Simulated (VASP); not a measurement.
A run of VASP 6.6.1:

File INCAR:

```
PREC = Accurate
ENCUT = 400
EDIFF = 1E-6
ISMEAR = 1
SIGMA = 0.1
LREAL = F
LASPH = T
NELM = 120
ALGO = Normal
ISIF = 2
LWAVE = F
LCHARG = T
LDIPOL = T
IDIPOL = 3
DIPOL = 0.5 0.5 0.376
GGA = PS
IVDW = 12
LELF = T
LVHAR = T
LVACPOTAV = T
NBANDS = 25
GGA_COMPAT = F
NELMDL = -8
```

Contents of KPOINTS:

```
regular mesh
0
Gamma
  12 12 1
```

POSCAR

```
Zr
1.0
    3.1756117383      0.0000000000      0.0000000000
   -1.5878058692      2.7501604379      0.0000000000
    0.0000000000      0.0000000000     25.1298154914
Zr
3
Direct
    0.3333333333      0.6666666667      0.2785535772
    0.6666666667      0.3333333333      0.3736274017
    0.3333333333      0.6666666667      0.4745762980
```

Potentials or basis: VASP PAW PBE potentials, release 64 (Zr_sv).

Launch:

```bash
$ cat potpaw_PBE.64/Zr_sv/POTCAR > POTCAR
$ mpirun -np 1 vasp_std > vasp.out
```

Hardware: 1 thread of Intel Xeon 8481C, with other jobs on the host.

Question: Estimate the wall time of this run.

Answer: It took 3 min on 1 thread of Intel Xeon 8481C, with other jobs on the host, peak memory 0.3 GiB. Counts: scf iterations 28, k points 19.
